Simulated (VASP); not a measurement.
Input of a VASP 6.6.1 run:

Contents of POSCAR:

```
TiTe
1.0
    3.8420000000      0.0000000000      0.0000000000
   -1.9210000000      3.3272696013      0.0000000000
    0.0000000000      0.0000000000      6.4030000000
Ti Te
2 2
Direct
    0.0000000000      0.0000000000      0.0000000000
    0.0000000000      0.0000000000      0.5000000000
    0.3333333333      0.6666666667      0.2500000000
    0.6666666667      0.3333333333      0.7500000000
```

INCAR.step1

```
SYSTEM = TiTe
PREC = Accurate
ENCUT = 550
ISMEAR = 0
SIGMA = 0.1
LREAL = .False.
LASPH = .True.
NELM = 120
NBANDS = 26
GGA = PE
ALGO = Normal
EDIFF = 1E-5
LWAVE = .True.
LCHARG = .False.
GGA_COMPAT = .False.
```

Contents of INCAR.step2:

```
SYSTEM = TiTe
PREC = Accurate
ENCUT = 550
EDIFF = 1E-6
ISMEAR = 0
SIGMA = 0.1
LREAL = .False.
LASPH = .True.
NELM = 120
ALGO = Normal
ISIF = 2
LWAVE = .False.
LCHARG = .False.
METAGGA = R2SCAN
LMIXTAU = .True.
NBANDS = 26
ISTART = 1
GGA_COMPAT = .False.
```

The input KPOINTS:

```
regular mesh
0
Gamma
  6 6 4
  0 0 0
```

Potentials or basis: VASP PAW PBE potentials, release 64 (Ti_sv, Te).

Command:

```console
$ cat potpaw_PBE.64/Ti_sv/POTCAR potpaw_PBE.64/Te/POTCAR > POTCAR
$ cp INCAR.step1 INCAR
$ mpirun -np 1 vasp_std > vasp.out
$ cp INCAR.step2 INCAR
$ mpirun -np 1 vasp_std > vasp.out
```

(1) What does it give for the pressure?

(2) Predict the band gap on the k mesh.

Results:

(1) 7.9 GPa.

(2) zero (bands 18 and 19 overlap by 1.05 eV).

Caveat: the stress differs along the axes, from 6 to 11 GPa; the PAW data sets were made with another functional, which shifts forces and pressure a little; spin-orbit coupling is left out, which moves the levels of the heavy elements.

The r2SCAN single point behind this (4 atoms in its input) took 3.3 min of wall time on one MPI rank of Intel Xeon 8481C. The host was shared, so the time is rough.
